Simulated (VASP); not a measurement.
Write the native input for VASP 6.6.1 that does the following.

```
Task                   : single point
Functional             : PBE
Potentials or basis    : VASP PAW PBE potentials, release 64 (W_sv, C, Hf_pv, Cl)
Cutoff                 : 520 eV
k mesh                 : 2 × 2 × 1
Occupations            : fermi-dirac, width 0.15 eV
Spin                   : no spin polarisation
Dipole correction      : no
Further INCAR settings : LREAL = Auto; ALGO = Normal; EDIFF = 1e-06; NBANDS = 147
```

The structure of HfW12C12Cl4 lies in POSCAR:

```
HfW12C12Cl4
1.0
    5.7996800000      0.0000000000      0.0000000000
   -2.8998400000      5.0226700000      0.0000000000
    0.0000000000      0.0000000000     20.0938250000
W C Hf Cl
12 12 1 4
Direct
    0.0000000000      0.0000000000      0.0497665000
    0.0000125824      0.0000054223      0.1916567913
    0.0000303797      0.0000254335      0.3361306252
    0.0000000000      0.5000000000      0.0497665000
    0.0000132815      0.5000088527      0.1916567254
    0.0000326351      0.5000171345      0.3361274291
    0.5000000000      0.0000000000      0.0497665000
    0.5000148800      0.0000108699      0.1916565947
    0.5000401825      0.0000235842      0.3361057426
    0.5000000000      0.5000000000      0.0497665000
    0.5000130511      0.5000075870      0.1916549076
    0.5000417927      0.5000241910      0.3361254460
    0.3333333000      0.1666667000      0.1203735000
    0.3333490507      0.1666949871      0.2595169678
    0.3333852705      0.1666582270      0.3911587433
    0.3333333000      0.6666667000      0.1203735000
    0.3333471216      0.6666584326      0.2595241019
    0.3334179292      0.6667713259      0.3911559149
    0.8333333000      0.1666667000      0.1203735000
    0.8333697899      0.1666866676      0.2595117087
    0.8333546986      0.1666423323      0.3911517938
    0.8333333000      0.6666667000      0.1203735000
    0.8333409385      0.6666731910      0.2595289011
    0.8333641558      0.6666788916      0.3911756000
    0.6037163525      0.4115272438      0.6600154057
    0.6153677373      0.2054810828      0.5629449145
    0.9515580449      0.8451997627      0.6667097146
    0.2535806532      0.4942490662      0.6555551124
    0.5935565811      0.1914938580      0.7577117711
```

These files were run (other wordings do the same):

INCAR

```
PREC = Accurate
ENCUT = 520
EDIFF = 1E-6
ISMEAR = -1
SIGMA = 0.15
LREAL = Auto
LASPH = T
NELM = 100
ALGO = Normal
ISIF = 2
LWAVE = F
LCHARG = F
GGA = PE
NBANDS = 147
LUSENCCL = F
```

KPOINTS

```
regular mesh
0
Gamma
  2 2 1
```

Potentials or basis: VASP PAW PBE potentials, release 64 (W_sv, C, Hf_pv, Cl).

Launch:

```console
$ cat potpaw_PBE.64/W_sv/POTCAR potpaw_PBE.64/C/POTCAR potpaw_PBE.64/Hf_pv/POTCAR potpaw_PBE.64/Cl/POTCAR > POTCAR
$ mpirun -np 1 vasp_std > vasp.out
```

Results of the run:

```json
{
 "Largest force": "1.015 eV/Å",
 "Band gap on the k mesh": "zero (bands 127 and 128 overlap by 0.23 eV)"
}
```

Caveat: the k points lie up to 0.63 Å⁻¹ apart; there is no dipole correction, which matters where the two faces differ; spin-orbit coupling is left out, which moves the levels of the heavy elements.

It took 3.1 min on 1 × NVIDIA H100 80GB with 1 thread of AMD EPYC 7R13 Processor (Zen 3) (shared host), peak memory 1.7 GiB.
